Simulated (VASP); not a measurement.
# YSi11O23 (a cell with a defect) in VASP: further runs

YSi11O23 (a cell with a defect) is run at these levels: PBE, LDA; tasks: single point.

Program: VASP 6.6.1. These are calculated values, not measurements. Logs are shortened: lines on timing, memory, paths and dates and some standing lists are left out, and cuts for length are marked.

**1. The cell of the first run**

The cell holds a defect, 35 atoms: a = 7.454 Å, b = 7.454 Å, c = 10.042 Å, α = 70.32°, β = 70.32°, γ = 71.37°.

**2. Single point, PBE**

Contents of INCAR:

```
SYSTEM = YSi11O23
  PREC = Accurate
  ENCUT = 520
  EDIFF = 1E-6
  ISMEAR = -1
  SIGMA = 0.01
  LREAL = Auto
  LASPH = .TRUE.
  NELM = 120
  ALGO = Normal
  ISIF = 2
  LWAVE = .FALSE.
  LCHARG = .FALSE.
  GGA = PE
  NBANDS = 120
  NELECT = 192.0
  GGA_COMPAT = .FALSE.
```

Contents of KPOINTS:

```
Automatic mesh
0
Gamma
  1 1 1
  0.25 0.25 0.25
```

Contents of POSCAR:

```
YSi11O23
1.0
   -2.5104095100      4.3481568300      5.5092742100
    5.0208190300      0.0000000000      5.5092742100
    5.0208190300      8.6963136500      0.0000000000
Si O Y
11 23 1
Direct
    0.4299312514      0.8599181424      0.0489486132
    0.9811536694      0.4646349584      0.3052118493
    0.0114604207      0.0495476154      0.2441226684
    0.4789019504      0.4841918797     -0.0184266337
    0.1134755182      0.6596264981      0.4681293493
    0.6119159635      0.0536174372      0.1768502708
    0.3556384005      0.9138460603      0.5025027426
    0.8990603083      0.4332030208      0.7909232644
   -0.0384488991      0.0094917272      0.7273262094
    0.0568571811      0.6041447696      0.9632014664
    0.5521645800     -0.0035897796      0.6986730303
    0.1436796246      0.5140638208      0.3660775804
    0.6029105329      0.8907528220      0.1021045795
   -0.0026480881      0.8782659674      0.3996323548
    0.5209240716      0.2603096874      0.0739423009
    0.2162293855     -0.0236484829      0.1281366755
    0.7774988053      0.5058134297      0.4280083963
    0.4666277462      0.2263617211      0.6382457673
    0.8240802439      1.0662825521      0.1840570526
    0.4499510310      0.6222858508      0.0857652313
    1.0226921189      0.2452186319      0.2782756437
    0.4608454930      0.0226739141      0.3410464067
    0.9919194165      0.6047059582      0.1350593897
   -0.0375196341      0.4603845907      0.9228161007
    0.5042342575      0.8562213514      0.6124958900
    0.0147987799      0.8293292890      0.8642197012
    0.1437246904      0.0287205290      0.5799143992
    0.6556080000      0.5149481847      0.8239129688
    0.2976093566      0.5213173891      0.9093972644
    0.7865615056      0.9714319489      0.6841277186
    0.3192657728      0.6978328116      0.4959895104
    0.9140702052      0.2177465754      0.7715718020
    0.4531825979     -0.0751188239      0.8730212935
    1.0004357076      0.5692411083      0.6370655278
    0.5538225044      0.4761334905      0.6181442058
```

Potentials or basis: VASP PAW PBE potentials, release 64 (Si, O, Y_sv).

Run with:

```console
$ cat potpaw_PBE.64/Si/POTCAR potpaw_PBE.64/O/POTCAR potpaw_PBE.64/Y_sv/POTCAR > POTCAR
$ mpirun -np 1 vasp_std > vasp.out
```

OUTCAR:

```text
SYSTEM = YSi11O23
   PREC = Accurate
   ENCUT = 520
   EDIFF = 1E-6
   ISMEAR = -1
   LREAL = Auto
   LASPH = .TRUE.
   NELM = 120
   ISIF = 2
   GGA = PE
   NELECT = 192.0

 ion  position               nearest neighbor table
   1  0.430  0.860  0.049-  16 1.63  33 1.63  20 1.65  13 1.65   4 2.98   6 3.04
   2  0.981  0.465  0.305-  17 1.62  21 1.66  23 1.67  12 1.71   5 3.06  10 3.14  35 3.65
   3  0.011  0.050  0.244-  16 1.64  21 1.64  14 1.65  19 1.65   5 3.07
   4  0.479  0.484  0.982-  15 1.60  20 1.62  29 1.65  28 1.68   1 2.98  10 3.04   8 3.05  35 3.52

   5  0.113  0.660  0.468-  14 1.62  34 1.63  12 1.65  31 1.77   2 3.06   3 3.07  35 3.74
   6  0.612  0.054  0.177-  15 1.62  19 1.64  22 1.64  13 1.66   1 3.04
   7  0.356  0.914  0.503-  22 1.60  27 1.61  25 1.68  31 1.74   9 3.08  35 3.11  11 3.12
   8  0.899  0.433  0.791-  34 1.62  24 1.64  32 1.65  28 1.67   4 3.05  10 3.13  35 3.44
   9  0.962  0.009  0.727-  26 1.62  30 1.63  27 1.64  32 1.66   7 3.08
  10  0.057  0.604  0.963-  23 1.63  26 1.63  29 1.66  24 1.67   4 3.04   8 3.13   2 3.14
  11  0.552  0.996  0.699-  18 1.60  33 1.63  30 1.66  25 1.74   7 3.12  35 3.39
  12  0.144  0.514  0.366-   5 1.65   2 1.71
  13  0.603  0.891  0.102-   1 1.65   6 1.66
  14  0.997  0.878  0.400-   5 1.62   3 1.65
  15  0.521  0.260  0.074-   4 1.60   6 1.62
  16  0.216  0.976  0.128-   1 1.63   3 1.64
  17  0.777  0.506  0.428-   2 1.62  35 2.07
  18  0.467  0.226  0.638-  11 1.60  35 2.09
  19  0.824  0.066  0.184-   6 1.64   3 1.65
  20  0.450  0.622  0.086-   4 1.62   1 1.65
  21  0.023  0.245  0.278-   3 1.64   2 1.66
  22  0.461  0.023  0.341-   7 1.60   6 1.64
  23  0.992  0.605  0.135-  10 1.63   2 1.67
  24  0.962  0.460  0.923-   8 1.64  10 1.67
  25  0.504  0.856  0.612-   7 1.68  11 1.74  35 2.72
  26  0.015  0.829  0.864-   9 1.62  10 1.63
  27  0.144  0.029  0.580-   7 1.61   9 1.64
  28  0.656  0.515  0.824-   8 1.67   4 1.68  35 2.55
  29  0.298  0.521  0.909-   4 1.65  10 1.66  35 2.97
  30  0.787  0.971  0.684-   9 1.63  11 1.66
  31  0.319  0.698  0.496-   7 1.74   5 1.77  35 2.35
  32  0.914  0.218  0.772-   8 1.65   9 1.66
  33  0.453  0.925  0.873-  11 1.63   1 1.63
  34  0.000  0.569  0.637-   8 1.62   5 1.63
  35  0.554  0.476  0.618-  17 2.07  18 2.09  31 2.35  28 2.55  25 2.72  29 2.97   7 3.11  11 3.39
                             8 3.44   4 3.52   2 3.65   5 3.74

  LATTYP: Found a base centered monoclinic cell.
 ALAT       =    12.1085520629
 B/A-ratio  =     0.7181959996
 C/A-ratio  =     0.8293013073
 COS(beta)  =    -0.4146506542

  Lattice vectors:

 A1 = (   2.5104095100,  -4.3481568300,  -5.5092742100)
 A2 = (  -5.0208190300,   0.0000000000,  -5.5092742100)
 A3 = (   5.0208190300,   8.6963136500,   0.0000000000)

Analysis of symmetry for initial positions (statically):
=====================================================================
 Subroutine PRICEL returns:
 Original cell was already a primitive cell.

 Routine SETGRP: Setting up the symmetry group for a
 base centered monoclinic supercell.

 Subroutine GETGRP returns: Found  1 space group operations
 (whereof  1 operations were pure point group operations)
 out of a pool of  4 trial point group operations.

The static configuration has the point symmetry C_1 .

Analysis of symmetry for dynamics (positions and initial velocities):
=====================================================================
 Subroutine PRICEL returns:
 Original cell was already a primitive cell.

 Routine SETGRP: Setting up the symmetry group for a
 base centered monoclinic supercell.

 Subroutine GETGRP returns: Found  1 space group operations
 (whereof  1 operations were pure point group operations)
 out of a pool of  4 trial point group operations.

The dynamic configuration has the point symmetry C_1 .

 Subroutine INISYM returns: Found  1 space group operations
 (whereof  1 operations are pure point group operations),
 and found     1 'primitive' translations

----------------------------------------------------------------------------------------

                                     Primitive cell

  volume of cell :     481.0987

  direct lattice vectors                    reciprocal lattice vectors
    -2.510409510  4.348156830  5.509274210    -0.099585346  0.057495626  0.090756056
     5.020819030  0.000000000  5.509274210     0.099585346 -0.057495626  0.090756056
     5.020819030  8.696313650  0.000000000     0.049792673  0.086243439 -0.045378028

  length of vectors
     7.453906764  7.453906764 10.041638055     0.146491126  0.146491126  0.109436770

  position of ions in fractional coordinates (direct lattice)
     0.429931251  0.859918142  0.048948613
     0.981153669  0.464634958  0.305211849
     0.011460421  0.049547615  0.244122668
     0.478901950  0.484191880  0.981573366
     0.113475518  0.659626498  0.468129349
     0.611915964  0.053617437  0.176850271
[... 27 lines left out ...]
     0.000435708  0.569241108  0.637065528
     0.553822504  0.476133490  0.618144206

  ion indices of the primitive-cell ions
   primitive index   ion index
                 1           1
                 2           2
                 3           3
                 4           4
                 5           5
                 6           6
[... 27 lines left out ...]
                34          34
                35          35

----------------------------------------------------------------------------------------

 KPOINTS: Automatic mesh

Automatic generation of k-mesh.
 Grid dimensions read from file:
 generate k-points for:    1    1    1

 Generating k-lattice:

  Cartesian coordinates                     Fractional coordinates (reciprocal lattice)
    -0.099585346  0.057495626  0.090756056     1.000000000  0.000000000  0.000000000
     0.099585346 -0.057495626  0.090756056    -0.000000000  1.000000000  0.000000000
     0.049792673  0.086243439 -0.045378028     0.000000000  0.000000000  1.000000000

  Length of vectors
     0.146491126  0.146491126  0.109436770

  Shift w.r.t. Gamma in fractional coordinates (k-lattice)
     0.250000000  0.250000000  0.250000000

 Subroutine IBZKPT returns following result:
 ===========================================

 Found      1 irreducible k-points:

 Following reciprocal coordinates:
            Coordinates               Weight
  0.250000  0.250000  0.250000      2.000000
   k-points           NKPTS =      1   k-points in BZ     NKDIM =      1   number of bands    NBANDS=    120
   number of dos      NEDOS =    301   number of ions     NIONS =     35
   total plane-waves  NPLWV = 250880
   dimension x,y,z NGX =    56 NGY =   56 NGZ =   80
   dimension x,y,z NGXF=   112 NGYF=  112 NGZF=  160
   ions per type =              11  23   1
   NGX,Y,Z   is equivalent  to a cutoff of  12.49, 12.49, 13.24 a.u.
   NGXF,Y,Z  is equivalent  to a cutoff of  24.98, 24.98, 26.49 a.u.
 SYSTEM =  YSi11O23
   PREC   = accura    normal or accurate (medium, high low for compatibility)
   ISTART =      0    job   : 0-new  1-cont  2-samecut
   ICHARG =      2    charge: 1-file 2-atom 10-const
   ISPIN  =      1    spin polarized calculation?
   LNONCOLLINEAR =      F non collinear calculations
   LSORBIT =      F    spin-orbit coupling
   LASPH  =      T    aspherical Exc in radial PAW
   ENCUT  =  520.0 eV  38.22 Ry    6.18 a.u.  13.86 13.86 18.67*2*pi/ulx,y,z
   NELM   =    120;   NELMIN=  2; NELMDL= -5     # of ELM steps
   EDIFF  = 0.1E-05   stopping-criterion for ELM
   LREAL  =      T    real-space projection
   EDIFFG = 0.1E-04   stopping-criterion for IOM
   NSW    =      0    number of steps for IOM
   IBRION =     -1    ionic relax: 0-MD 1-quasi-New 2-CG
   NFREE  =      0    steps in history (QN), initial steepest desc. (CG)
   ISIF   =      2    stress and relaxation
   ISYM   =      2    0-nonsym 1-usesym 2-fastsym
   POTIM  = 0.5000    time-step for ionic-motion
   TEBEG  =    0.0;   TEEND  =   0.0 temperature during run
   PSTRESS=    0.0 pullay stress
   NELECT =     192.0000    total number of electrons
   NUPDOWN=      -1.0000    fix difference up-down
   EMIN   =  10.00;   EMAX   =-10.00  energy-range for DOS
   EFERMI =   0.00;   METHOD = LEGACY
   ISMEAR =    -1;   SIGMA  =   0.01  broadening in eV -4-tet -1-fermi 0-gaus
   EFERMI_NEDOS =   21; number of points for ismear=-14 and -15
   IALGO  =     38    algorithm
   IMIX   =      4    mixing-type and parameters
     AMIX     =   0.40;   BMIX     =  1.00
     AMIX_MAG =   1.60;   BMIX_MAG =  1.00
  volume/ion in A,a.u.               =      13.75        92.76
  Fermi-wavevector in a.u.,A,eV,Ry     =   1.205306  2.277697 19.766023  1.452762
  Thomas-Fermi vector in A             =   2.341006
   LORBIT       =      0    0 simple, 1 ext, 2 COOP (PROOUT), +10 PAW based schemes
   GGA     = PE    functional components
   LHFCALC =     F    Hartree Fock is set to
   AEXX    =    0.0000 exact exchange contribution
   IVDW    =     0    specifies the selected vdW correction
   LEPSILON=     F    determine dielectric tensor
   LRPA    =     F    only Hartree local field effects (RPA)
 non-spin polarized calculation
  energy-cutoff  :      520.00
  volume of cell :      481.10
 maximum number of plane-waves:     12934
 NGX is ok and might be reduce to    56
   NGX = 27   NGY = 27   NGZ = 37

 number of electron     192.0000028 magnetization

 Free energy of the ion-electron system (eV)
  ---------------------------------------------------
  ext. energy  EPLUGINS =         0.00000000
  ---------------------------------------------------
  free energy    TOTEN  =      -279.95593529 eV

  energy without entropy =     -279.95593529  energy(sigma->0) =     -279.95593529

 E-fermi :   1.2896     XC(G=0):  -8.8917

 val. band max:        1.0127440212   @ k =   0.2500   0.2500   0.2500
 cond. band min:       6.1342709123   @ k =   0.2500   0.2500   0.2500
 fundamental gap:      5.1215268911
 Fermi energy:         1.2896194111

 k-point     1 :       0.2500    0.2500    0.2500
  band No.  band energies     occupation
      1     -39.4305      2.00000
      2     -19.8051      2.00000
      3     -19.7439      2.00000
      4     -19.6589      2.00000
      5     -18.5542      2.00000
      6     -18.1071      2.00000
[... 100 lines left out ...]
    107       8.9004      0.00000
    108       9.1695      0.00000
 [bands above 108 left out]

------------------------ aborting loop because EDIFF is reached ----------------------------------------

  FORCE on cell =-STRESS in cart. coord.  units (eV):
  Direction    XX          YY          ZZ          XY          YZ          ZX
  --------------------------------------------------------------------------------------
  -------------------------------------------------------------------------------------
  Total      -15.0427153    -21.1839043    -26.0903154    -14.0380843    -13.5484210     -7.0719365
  in kB      -50.0959563    -70.5476319    -86.8871925    -46.7502870    -45.1195873    -23.5512947
  external PRESSURE =     -69.1769269 kB  Pullay stress =       0.0000000 kB

 VOLUME and BASIS-vectors are now :
 -----------------------------------------------------------------------------
  energy-cutoff  :      520.00
  volume of cell :      481.10
      direct lattice vectors                 reciprocal lattice vectors
    -2.510409510  4.348156830  5.509274210    -0.099585346  0.057495626  0.090756056
     5.020819030  0.000000000  5.509274210     0.099585346 -0.057495626  0.090756056
     5.020819030  8.696313650  0.000000000     0.049792673  0.086243439 -0.045378028

 POSITION                                       TOTAL-FORCE (eV/Angst)
 -----------------------------------------------------------------------------------
      3.48395      2.29508      7.10613         0.062032     -0.038551      0.033654
      1.40216      6.92043      7.96525        -0.117457     -0.013987     -0.030758
      1.44570      2.17280      0.33611        -0.038373      0.022051     -0.056970
      6.15710     10.61841      5.30595        -0.034172      0.013930      0.010871
      5.37739      4.56441      4.25923        -0.120895      0.105541     -0.090840
     -0.37902      4.19865      3.66661         0.082324      0.030178      0.031552
[... 27 lines left out ...]
      6.05555      5.54202      3.13851        -0.085133     -0.059966     -0.109925
      4.10385      7.78368      5.67431         0.000274     -0.015199      0.057194
 -----------------------------------------------------------------------------------
    total drift:                               -0.000299      0.016355     -0.008141

  FREE ENERGIE OF THE ION-ELECTRON SYSTEM (eV)
  ---------------------------------------------------
  free  energy   TOTEN  =      -279.9559352851 eV

  energy  without entropy=     -279.9559352851  energy(sigma->0) =     -279.95593529
```

Run time: 2.1 min. Hardware: 1 thread of Intel Xeon 8259CL, shared host; peak memory 0.55 GiB.

Results:

```yaml
Free_energy: -279.9559 eV
Largest_force: 0.311 eV/Å
```

Forces in eV/Å, atoms in the order of the input:
```
Si   0.062 -0.039  0.034
Si  -0.117 -0.014 -0.031
Si  -0.038  0.022 -0.057
Si  -0.034  0.014  0.011
Si  -0.121  0.106 -0.091
Si   0.082  0.030  0.032
Si   0.062 -0.011  0.065
Si  -0.069 -0.011 -0.037
Si   0.045  0.020  0.026
Si  -0.008 -0.013 -0.009
Si   0.011  0.011  0.000
O   -0.122 -0.034 -0.092
O    0.070 -0.036  0.027
O   -0.142  0.063 -0.016
O    0.040  0.097  0.133
O   -0.018 -0.007 -0.055
O   -0.007 -0.042 -0.060
O    0.151 -0.260  0.080
O   -0.022  0.094 -0.099
O   -0.007 -0.052  0.124
O   -0.037  0.040 -0.091
O    0.036 -0.031  0.016
O   -0.081 -0.002 -0.087
O   -0.078  0.008  0.034
O    0.083  0.006  0.099
O   -0.048 -0.059 -0.080
O    0.053  0.022 -0.001
O   -0.009 -0.008 -0.022
O    0.022  0.017  0.028
O    0.146 -0.037  0.076
O    0.058  0.097  0.081
O   -0.001  0.129 -0.058
O    0.125 -0.046  0.072
O   -0.085 -0.060 -0.110
Y    0.000 -0.015  0.057
```

Caveat: the k points lie up to 0.92 Å⁻¹ apart, too coarse for converged energies, forces and pressures; the cell carries a net charge on a neutralising background, which shifts energy and pressure; the cell is charged against a uniform background, so pressure and absolute levels hang on convention.

**3. Single point, PBE**

Contents of INCAR:

```
PREC = Accurate ; ENCUT = 520
EDIFF = 1E-6 ; ISMEAR = -1
SIGMA = 0.01 ; LREAL = Auto
LASPH = T ; NELM = 120
ALGO = Normal ; ISIF = 2
LWAVE = F ; LCHARG = T
GGA = PE ; LELF = T
LVHAR = T ; NELECT = 192.0
NBANDS = 120 ; GGA_COMPAT = F
```

KPOINTS is that of step 2.

Contents of POSCAR:

```
YSi11O23
1.0
   -2.5104095100      4.3481568300      5.5092742100
    5.0208190300      0.0000000000      5.5092742100
    5.0208190300      8.6963136500      0.0000000000
Si O Y
11 23 1
Direct
    0.4172703436      0.9244328859      0.0301684272
    0.9741240157      0.4561204593      0.3022213910
    0.0026780180      0.0416517777      0.2562647401
    0.5013628604      0.5045705509      0.0166225208
    0.0808288234      0.6506678940      0.4870095273
    0.5883833037      0.0822652897      0.1976896405
    0.3657200502      0.8648730808      0.5226069400
    0.9306865161      0.3954580397      0.8094597725
   -0.0345046985     -0.0093420934      0.7354108991
    0.1028873137      0.5780130838      0.9569086580
    0.5512754784      0.0031654304      0.6843817970
    0.1249421139      0.4996352567      0.3812494843
    0.5691080060      1.0095649133      0.0682048924
   -0.0251714135      0.8641209419      0.4057161914
    0.4876943436      0.3235085172      0.1720894127
    0.1958493045     -0.0129638714      0.1283444404
    0.7464840995      0.5224162553      0.3809709720
    0.4854245267      0.2054125700      0.5681722426
    0.8073746743      1.0805633015      0.1992510120
    0.4812268103      0.6814118162      0.0886660014
    1.0193205066      0.2239537867      0.3026945305
    0.4645253027     -0.0232385002      0.3557208556
    1.0110382860      0.5755556404      0.1295500619
    0.0671354517      0.4079941026      0.9040379457
    0.5097219497      0.8312597692      0.6275147428
    0.0155858362      0.7943426280      0.8640162536
    0.1490373261     -0.0139603683      0.5884179824
    0.7075490007      0.4652025731      0.9006241375
    0.3390284341      0.5355729773      0.9335274147
    0.7747183524      0.9841921013      0.6927062831
    0.3051167975      0.6715260042      0.4911490644
    0.9522616455      0.1825836647      0.7868371930
    0.4238098930     -0.0141829778      0.8578993835
    0.9685580634      0.5574402223      0.6507784642
    0.5107109252      0.4288522192      0.3792487179
```

Potentials or basis: VASP PAW PBE potentials, release 64 (Si, O, Y_sv).

Run with:

```console
$ cat potpaw_PBE.64/Si/POTCAR potpaw_PBE.64/O/POTCAR potpaw_PBE.64/Y_sv/POTCAR > POTCAR
$ mpirun -np 1 vasp_std > vasp.out
```

Wall time 2.7 min (1 thread of Intel Xeon 8259CL, shared host); peak memory 0.55 GiB.

It converged, with:

* Free energy: -280.2304 eV
* Largest force: 0.084 eV/Å

Forces in eV/Å, atoms in the order of the input:
```
Si   0.012  0.006 -0.013
Si  -0.050  0.043  0.053
Si   0.019 -0.028 -0.013
Si  -0.027  0.000  0.007
Si   0.022  0.035  0.006
Si  -0.007  0.018  0.013
Si  -0.039 -0.048 -0.008
Si   0.003 -0.030 -0.020
Si   0.024 -0.010 -0.014
Si   0.015 -0.020  0.004
Si  -0.020  0.049 -0.047
O   -0.035  0.004  0.019
O    0.000 -0.008 -0.014
O   -0.007 -0.013  0.020
O   -0.016  0.003 -0.003
O    0.004  0.011  0.003
O    0.069  0.022 -0.021
O    0.029 -0.054  0.030
O   -0.009  0.001 -0.010
O    0.009 -0.001 -0.001
O    0.013  0.001  0.019
O   -0.003 -0.005 -0.004
O   -0.006  0.013  0.005
O    0.013  0.003  0.002
O    0.016  0.020  0.000
O   -0.016 -0.010  0.001
O    0.010 -0.013 -0.007
O   -0.005  0.013 -0.003
O    0.007 -0.003 -0.014
O    0.012  0.007 -0.012
O    0.003 -0.016 -0.003
O    0.002 -0.018  0.001
O   -0.030 -0.011  0.002
O   -0.018  0.015 -0.001
Y    0.004  0.022  0.023
```

Levels at points of the mesh, in eV from the Fermi level:
| k point | band 92 | band 93 | band 94 | band 95 | band 96 | band 97 | band 98 | band 99 | band 100 | band 101 |
| --- | --- | --- | --- | --- | --- | --- | --- | --- | --- | --- |
| (0.25, 0.25, 0.25) | -0.70 | -0.66 | -0.58 | -0.47 | -0.26 | 4.77 | 5.45 | 5.64 | 5.97 | 6.18 |

Caveat: the k points lie up to 0.92 Å⁻¹ apart, too coarse for converged energies, forces and pressures; the cell carries a net charge on a neutralising background, which shifts energy and pressure; the cell is charged against a uniform background, so pressure and absolute levels hang on convention.

[end of part 1 of 2]
